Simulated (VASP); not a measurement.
## NbAl4Ga2: relaxation of cell and atoms with PBE

NbAl4Ga2:

```
Al Nb Ga
1.0
     4.96588    0.00000    0.00000
    -2.48294    4.30058    0.00000
     0.00000    0.00000    5.45751
Al Nb Ga
4 1 2
Direct
  0.00000 0.00000 0.00000
  0.50000 0.00000 0.50000
  0.00000 0.50000 0.50000
  0.50000 0.50000 0.50000
  0.00000 0.00000 0.50000
  0.33333 0.66667 0.00000
  0.66667 0.33333 0.00000
```

The cell was generated, and may not be a known phase.

```
Program                : VASP 6.6.1
Task                   : relaxation of cell and atoms
Functional             : PBE
Potentials or basis    : VASP PAW PBE potentials, release 64 (Al, Nb_sv, Ga_d)
Cutoff                 : 500 eV
k mesh                 : 4 × 4 × 3
Occupations            : gaussian, width 0.2 eV
Spin                   : no spin polarisation
Dipole correction      : no
Further INCAR settings : ALGO = Normal; EDIFF = 1e-07; IBRION = 2; EDIFFG = -0.08; NSW = 36; ISIF = 3
```

| Quantity | Value |
| --- | --- |
| Relaxed volume | 19.34 Å³/atom |
| Relaxed cell | a = 5.453 Å, b = 5.453 Å, c = 5.256 Å, α = 90.00°, β = 90.00°, γ = 120.00° |
| Space group after relaxing (to 0.1 Å) | P6/mmm (No. 191) |
| Energy gained by relaxing | 254.2 meV/atom |
| Ionic steps | 6 |
| Pressure after relaxing | 0.0 GPa |
| Band gap on the k mesh | zero (an odd number of electrons rules out a gap without spin polarisation) |

Stress tensor (GPa, compression positive):
```
 0.15  0.00  0.00
 0.00  0.15  0.00
 0.00  0.00 -0.16
```

The path:
```csv
step,energy change (eV),largest force (eV/Å),pressure (GPa),volume (Å³)
1,0.0000,0.0000,18.94,116.55
2,-1.3934,0.0000,-6.70,152.10
3,-1.7067,0.0000,-1.25,139.13
4,-1.7066,0.0000,-1.51,139.60
5,-1.7675,0.0000,-0.58,136.90
6,-1.7792,0.0000,0.04,135.35
```

Final structure:
```
CELL_PARAMETERS angstrom
5.45272 0.00000 0.00000
-2.72636 4.72219 0.00000
0.00000 0.00000 5.25637
ATOMIC_POSITIONS crystal
Al 0.00000 0.00000 0.00000
Al 0.50000 0.00000 0.50000
Al 0.00000 0.50000 0.50000
Al 0.50000 0.50000 0.50000
Nb 0.00000 0.00000 0.50000
Ga 0.33333 0.66667 0.00000
Ga 0.66667 0.33333 0.00000
```

Levels at points of the mesh, in eV from the Fermi level:
```tsv
k point	band 21	band 22	band 23	band 24	band 25	band 26	band 27	band 28	band 29	band 30
(0.00, 0.00, 0.00)	-2.88	-1.96	-1.96	-0.19	-0.16	-0.16	0.34	0.34	1.19	2.00
(0.50, 0.00, 0.00)	-3.02	-1.88	-1.68	-1.37	-0.54	0.40	1.14	1.25	1.56	1.67
```

Run time: 5.3 min on 1 thread of Intel(R) Xeon(R) Processor (Emerald Rapids), on a shared host, peak memory 0.24 GiB.

Caveat: the k points lie up to 0.40 Å⁻¹ apart in the final cell, too coarse for converged energies and pressures of a metal; the volume moved by over 15 % at a fixed basis, so the end points are rough.
